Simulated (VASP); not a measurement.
# Ir (P6_3/mmc) in VASP: single point with PBEsol

Aim: the single point of Ir with PBEsol.

Everything below comes from runs of VASP 6.6.1. Logs are shortened: lines on timing, memory, paths and dates and some standing lists are left out, and cuts for length are marked.

## (1) The cell of the first run

It takes space group P6_3/mmc (No. 194, hexagonal). Conventional cell: a = 2.719 Å, b = 2.719 Å, c = 4.408 Å, α = 90.00°, β = 90.00°, γ = 120.00°. Within 3.6 Å of Ir (site symmetry -6m2) lie 12 Ir at 2.71 to 2.72 Å.

This isn't the form of Ir at room conditions, which is fcc.

## (2) Single point, PBEsol

The input, INCAR:

```
SYSTEM = Ir
PREC = Accurate
ENCUT = 500
EDIFF = 1E-6
ISMEAR = 0
SIGMA = 0.1
LREAL = .FALSE.
LASPH = .TRUE.
NELM = 120
ALGO = Normal
ISIF = 2
LWAVE = .FALSE.
LCHARG = .TRUE.
GGA = PS
LELF = .TRUE.
LVHAR = .TRUE.
NBANDS = 16
GGA_COMPAT = .FALSE.
```

The input, KPOINTS:

```
regular mesh
0
G
  18 18 10
  0 0 0
```

The input, POSCAR:

```
Ir
1.0
    2.7190482620      0.0000000000      0.0000000000
   -1.3595241310      2.3547648690      0.0000000000
    0.0000000000      0.0000000000      4.4078134739
Ir
2
Direct
    0.3333333333      0.6666666667      0.2500000000
    0.6666666667      0.3333333333      0.7500000000
```

Potentials or basis: VASP PAW PBE potentials, release 64 (Ir).

Started as:

```
$ cat potpaw_PBE.64/Ir/POTCAR > POTCAR
$ mpirun -np 1 vasp_std > vasp.out
```

OUTCAR:

```text
SYSTEM = Ir
   PREC = Accurate
   ENCUT = 500
   EDIFF = 1E-6
   ISMEAR = 0
   LREAL = .FALSE.
   LASPH = .TRUE.
   NELM = 120
   ISIF = 2
   GGA = PS

 ion  position               nearest neighbor table
   1  0.333  0.667  0.250-   2 2.71   2 2.71   2 2.71   2 2.71   2 2.71   2 2.71
   2  0.667  0.333  0.750-   1 2.71   1 2.71   1 2.71   1 2.71   1 2.71   1 2.71

  LATTYP: Found a hexagonal cell.
 ALAT       =     2.7190482620
 C/A-ratio  =     1.6210868838

  Lattice vectors:

 A1 = (   2.7190482620,   0.0000000000,   0.0000000000)
 A2 = (  -1.3595241310,   2.3547648690,   0.0000000000)
 A3 = (   0.0000000000,   0.0000000000,   4.4078134739)

Analysis of symmetry for initial positions (statically):
=====================================================================
 Subroutine PRICEL returns:
 Original cell was already a primitive cell.

 Routine SETGRP: Setting up the symmetry group for a
 hexagonal supercell.

 Subroutine GETGRP returns: Found 24 space group operations
 (whereof 12 operations were pure point group operations)
 out of a pool of 24 trial point group operations.

The static configuration has the point symmetry D_3d.
 The point group associated with its full space group is D_6h.

Analysis of symmetry for dynamics (positions and initial velocities):
=====================================================================
 Subroutine PRICEL returns:
 Original cell was already a primitive cell.

 Routine SETGRP: Setting up the symmetry group for a
 hexagonal supercell.

 Subroutine GETGRP returns: Found 24 space group operations
 (whereof 12 operations were pure point group operations)
 out of a pool of 24 trial point group operations.

The dynamic configuration has the point symmetry D_3d.
 The point group associated with its full space group is D_6h.

 Subroutine INISYM returns: Found 24 space group operations
 (whereof 12 operations are pure point group operations),
 and found     1 'primitive' translations

----------------------------------------------------------------------------------------

                                     Primitive cell

  volume of cell :      28.2220

  direct lattice vectors                    reciprocal lattice vectors
     2.719048262  0.000000000  0.000000000     0.367775745  0.212335425  0.000000000
    -1.359524131  2.354764869  0.000000000     0.000000000  0.424670851  0.000000000
     0.000000000  0.000000000  4.407813474     0.000000000  0.000000000  0.226869854

  length of vectors
     2.719048262  2.719048262  4.407813474     0.424670851  0.424670851  0.226869854

  position of ions in fractional coordinates (direct lattice)
     0.333333333  0.666666667  0.250000000
     0.666666667  0.333333333  0.750000000

  ion indices of the primitive-cell ions
   primitive index   ion index
                 1           1
                 2           2

----------------------------------------------------------------------------------------

 KPOINTS: regular mesh

Automatic generation of k-mesh.
 Grid dimensions read from file:
 generate k-points for:   18   18   10

 Generating k-lattice:

  Cartesian coordinates                     Fractional coordinates (reciprocal lattice)
     0.020431986  0.011796413  0.000000000     0.055555556  0.000000000  0.000000000
     0.000000000  0.023592825  0.000000000     0.000000000  0.055555556  0.000000000
     0.000000000  0.000000000  0.022686985     0.000000000  0.000000000  0.100000000

  Length of vectors
     0.023592825  0.023592825  0.022686985

  Shift w.r.t. Gamma in fractional coordinates (k-lattice)
     0.000000000  0.000000000  0.000000000

 Subroutine IBZKPT returns following result:
 ===========================================

 Found    222 irreducible k-points:

 Following reciprocal coordinates:
            Coordinates               Weight
  0.000000  0.000000  0.000000      1.000000
  0.055556  0.000000  0.000000      6.000000
  0.111111  0.000000  0.000000      6.000000
  0.166667  0.000000  0.000000      6.000000
  0.222222 -0.000000  0.000000      6.000000
  0.277778  0.000000  0.000000      6.000000
[... 16 lines left out ...]
  0.333333  0.111111  0.000000     12.000000
  0.388889  0.111111  0.000000     12.000000
 [... further k-points ...]
   k-points           NKPTS =    222   k-points in BZ     NKDIM =    222   number of bands    NBANDS=     16
   number of dos      NEDOS =    301   number of ions     NIONS =      2
   total plane-waves  NPLWV =  12800
   dimension x,y,z NGX =    20 NGY =   20 NGZ =   32
   dimension x,y,z NGXF=    40 NGYF=   40 NGZF=   64
   ions per type =               2
   NGX,Y,Z   is equivalent  to a cutoff of  12.23, 12.23, 12.07 a.u.
   NGXF,Y,Z  is equivalent  to a cutoff of  24.46, 24.46, 24.14 a.u.
 SYSTEM =  Ir
   PREC   = accura    normal or accurate (medium, high low for compatibility)
   ISTART =      0    job   : 0-new  1-cont  2-samecut
   ICHARG =      2    charge: 1-file 2-atom 10-const
   ISPIN  =      1    spin polarized calculation?
   LNONCOLLINEAR =      F non collinear calculations
   LSORBIT =      F    spin-orbit coupling
   LASPH  =      T    aspherical Exc in radial PAW
   ENCUT  =  500.0 eV  36.75 Ry    6.06 a.u.   4.96  4.96  8.04*2*pi/ulx,y,z
   NELM   =    120;   NELMIN=  2; NELMDL= -5     # of ELM steps
   EDIFF  = 0.1E-05   stopping-criterion for ELM
   LREAL  =      F    real-space projection
   EDIFFG = 0.1E-04   stopping-criterion for IOM
   NSW    =      0    number of steps for IOM
   IBRION =     -1    ionic relax: 0-MD 1-quasi-New 2-CG
   NFREE  =      0    steps in history (QN), initial steepest desc. (CG)
   ISIF   =      2    stress and relaxation
   ISYM   =      2    0-nonsym 1-usesym 2-fastsym
   POTIM  = 0.5000    time-step for ionic-motion
   TEBEG  =    0.0;   TEEND  =   0.0 temperature during run
   PSTRESS=    0.0 pullay stress
   NELECT =      18.0000    total number of electrons
   NUPDOWN=      -1.0000    fix difference up-down
   EMIN   =  10.00;   EMAX   =-10.00  energy-range for DOS
   EFERMI =   0.00;   METHOD = LEGACY
   ISMEAR =     0;   SIGMA  =   0.10  broadening in eV -4-tet -1-fermi 0-gaus
   EFERMI_NEDOS =   21; number of points for ismear=-14 and -15
   IALGO  =     38    algorithm
   IMIX   =      4    mixing-type and parameters
     AMIX     =   0.40;   BMIX     =  1.00
     AMIX_MAG =   1.60;   BMIX_MAG =  1.00
  volume/ion in A,a.u.               =      14.11        95.23
  Fermi-wavevector in a.u.,A,eV,Ry     =   1.409191  2.662984 27.018701  1.985818
  Thomas-Fermi vector in A             =   2.531272
   LORBIT       =      0    0 simple, 1 ext, 2 COOP (PROOUT), +10 PAW based schemes
   GGA     = PS    functional components
   LHFCALC =     F    Hartree Fock is set to
   AEXX    =    0.0000 exact exchange contribution
   IVDW    =     0    specifies the selected vdW correction
   LEPSILON=     F    determine dielectric tensor
   LRPA    =     F    only Hartree local field effects (RPA)
 non-spin polarized calculation
 Gauss-broadening in eV      SIGMA  =   0.10
  energy-cutoff  :      500.00
  volume of cell :       28.22
 maximum number of plane-waves:       756
 NGX is ok and might be reduce to    20

 number of electron      18.0000001 magnetization

 Free energy of the ion-electron system (eV)
  ---------------------------------------------------
  ext. energy  EPLUGINS =         0.00000000
  ---------------------------------------------------
  free energy    TOTEN  =       -19.49209686 eV

  energy without entropy =      -19.48209236  energy(sigma->0) =      -19.48709461

 E-fermi :  10.4228     XC(G=0): -14.1161

 val. band max:       10.4226802293   @ k =   0.3333   0.0000   0.4000
 cond. band min:      10.4230633056   @ k =   0.3889  -0.0000   0.0000
 fundamental gap:      0.0003830763
 Fermi energy:        10.4227788663

 k-point     1 :       0.0000    0.0000    0.0000
  band No.  band energies     occupation
      1      -0.9281      2.00000
      2       2.1437      2.00000
      3       6.4261      2.00000
      4       6.5263      2.00000
      5       6.5263      2.00000
      6       7.1949      2.00000
[... 8 lines left out ...]
     15      26.8232      0.00000
     16      27.9023      0.00000

 k-point     2 :       0.0556    0.0000    0.0000
  band No.  band energies     occupation
      1      -0.8062      2.00000
      2       2.2532      2.00000
      3       6.1863      2.00000
      4       6.6291      2.00000
      5       6.7391      2.00000
      6       7.1263      2.00000
[... 8 lines left out ...]
     15      26.9859      0.00000
     16      28.1009      0.00000

 k-point     3 :       0.1111    0.0000    0.0000
  band No.  band energies     occupation
      1      -0.4502      2.00000
      2       2.5605      2.00000
      3       5.8552      2.00000
      4       6.8758      2.00000
      5       6.9334      2.00000
      6       7.0959      2.00000
[... 8 lines left out ...]
     15      27.4166      0.00000
     16      28.5230      0.00000

 k-point     4 :       0.1667    0.0000    0.0000
  band No.  band energies     occupation
      1       0.1088      2.00000
      2       2.9861      2.00000
      3       5.5320      2.00000
      4       6.3950      2.00000
      5       6.6408      2.00000
      6       7.4255      2.00000
[... 8 lines left out ...]
     15      27.6869      0.00000
     16      28.2323      0.00000
[... 324 lines left out ...]
 k-point    22 :       0.2778    0.1111    0.0000
  band No.  band energies     occupation
      1       2.5335      2.00000
      2       3.5682      2.00000
      3       4.1773      2.00000
      4       5.3838      2.00000
      5       6.2452      2.00000
      6       6.7341      2.00000
[... 8 lines left out ...]
     15      22.6081      0.00000
     16      25.4965      0.00000

 k-point    23 :       0.3333    0.1111    0.0000
  band No.  band energies     occupation
      1       2.9549      2.00000
      2       3.3449      2.00000
      3       3.7820      2.00000
      4       5.8320      2.00000
      5       6.1534      2.00000
      6       6.9869      2.00000
[... 8 lines left out ...]
     15      21.3420      0.00000
     16      24.9733      0.00000

 k-point    24 :       0.3889    0.1111    0.0000
  band No.  band energies     occupation
      1       3.1175      2.00000
      2       3.2113      2.00000
      3       3.5400      2.00000
      4       6.1230      2.00000
      5       6.2856      2.00000
      6       6.7920      2.00000
[... 8 lines left out ...]
     15      21.0213      0.00000
     16      23.7537      0.00000

 [... further k-points ...]

------------------------ aborting loop because EDIFF is reached ----------------------------------------

  FORCE on cell =-STRESS in cart. coord.  units (eV):
  Direction    XX          YY          ZZ          XY          YZ          ZX
  --------------------------------------------------------------------------------------
  -------------------------------------------------------------------------------------
  Total        0.1663256      0.1663256      0.1772961     -0.0000000      0.0000000      0.0000000
  in kB        9.4423893      9.4423893     10.0651923     -0.0000000      0.0000000      0.0000000
  external PRESSURE =       9.6499903 kB  Pullay stress =       0.0000000 kB

 VOLUME and BASIS-vectors are now :
 -----------------------------------------------------------------------------
  energy-cutoff  :      500.00
  volume of cell :       28.22
      direct lattice vectors                 reciprocal lattice vectors
     2.719048262  0.000000000  0.000000000     0.367775745  0.212335425  0.000000000
    -1.359524131  2.354764869  0.000000000     0.000000000  0.424670851  0.000000000
     0.000000000  0.000000000  4.407813474     0.000000000  0.000000000  0.226869854

 POSITION                                       TOTAL-FORCE (eV/Angst)
 -----------------------------------------------------------------------------------
     -0.00000      1.56984      1.10195        -0.000000      0.000000      0.000000
      1.35952      0.78492      3.30586         0.000000     -0.000000      0.000000
 -----------------------------------------------------------------------------------
    total drift:                               -0.000000      0.000000     -0.000000

  FREE ENERGIE OF THE ION-ELECTRON SYSTEM (eV)
  ---------------------------------------------------
  free  energy   TOTEN  =       -19.4920968621 eV

  energy  without entropy=      -19.4820923626  energy(sigma->0) =      -19.48709461
```

Wall time 62 s (1 thread of Intel Xeon 8481C, shared host); peak memory 0.2 GiB.

Results:

```yaml
Free_energy: -19.4921 eV
Pressure: 1.0 GPa
Band_gap_on_the_k_mesh: zero (bands 9 and 10 overlap by 3.37 eV)
```

Caveat: the PAW data sets were made with another functional, which shifts forces and pressure a little; spin-orbit coupling is left out, which moves the levels of the heavy elements.
